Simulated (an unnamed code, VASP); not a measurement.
**GaP: VASP beside the unnamed code**

INCAR

```
SYSTEM = GaP
  PREC = Accurate
  ENCUT = 500
  EDIFF = 1E-6
  ISMEAR = 0
  SIGMA = 0.02
  LREAL = .False.
  LASPH = .True.
  NELM = 120
  ALGO = Normal
  ISIF = 2
  LWAVE = .False.
  LCHARG = .False.
  GGA = PS
  NBANDS = 16
  GGA_COMPAT = .False.
```

KPOINTS

```
Automatic mesh
0
Gamma
  8 8 8
  0 0 0
```

File POSCAR:

```
GaP
1.0
    0.1090100000      2.7066092900      2.7066092900
    2.7066092900      0.1090100000      2.7066092900
    2.7066092900      2.7066092900      0.1090100000
Ga P
1 1
Direct
    0.0063555667      0.0063555667      0.0063555667
    0.7436444333      0.7436444333      0.7436444333
```

Input for the unnamed code:

```yaml
crystal:
  lattice:
    - [0.10901, 2.70660929, 2.70660929]
    - [2.70660929, 0.10901, 2.70660929]
    - [2.70660929, 2.70660929, 0.10901]
  atoms:
    - { symbol: Ga, position: [0.0063555667, 0.0063555667, 0.0063555667] }
    - { symbol: P, position: [0.7436444333, 0.7436444333, 0.7436444333] }
basis:
  ecutwfc: 420
kpoints:
  mp_grid: { grid: [8, 8, 8] }
hamiltonian:
  xc: pbesol
scf:
  occupations: { method: gaussian, width: 0.02 }
output:
  forces: true
  stress: true
  eigenvalues: true
```

Alike in both runs: task single point; functional PBEsol; k mesh 8 × 8 × 8; occupations gaussian, width 0.02 eV; no spin polarisation.

|  | VASP | unnamed code |
| --- | --- | --- |
| version | VASP 6.6.1 | unnamed code |
| potentials or method | VASP PAW PBE potentials, release 64 (Ga_d, P), cutoff 500 eV | scalar-relativistic, plane waves, PAW |
| valence electrons in the cell | 18 | 18 |

VASP gave:

| Item | Value |
| --- | --- |
| gap on the k mesh at the Fermi level (eV) | 1.19 |
| least direct gap on the mesh (eV) | 2.05 |
| pressure (GPa) | 10.1 |
| traceless stress, the component that is largest in VASP (GPa) | -6.28 |
| rms of the force components (eV/Å) | 0.870 |

Problem. What did the unnamed code give for the same quantities?

Solution. gap on the k mesh at the Fermi level (eV): 1.19; least direct gap on the mesh (eV): 2.04; pressure (GPa): 10.2; traceless stress, the component that is largest in VASP (GPa): -6.34; rms of the force components (eV/Å): 0.881.

VASP's potentials were made for PBE, not for PBEsol. Atom by atom the forces differ by 0.010 eV/Å (rms over components).

Run times:

- unnamed code: 6.3 s of wall time on 1 thread (processor not recorded), started by `dft run input.yaml --threads 1 --pin off --max-ram 1331MiB --backend cpu --events-out ev --progress --plain --runs-dir out`.

Each run was timed once on a shared host, so it is rough. A run may also have computed things that aren't shown. The unnamed code was a development build. These times show the scale of the cost.
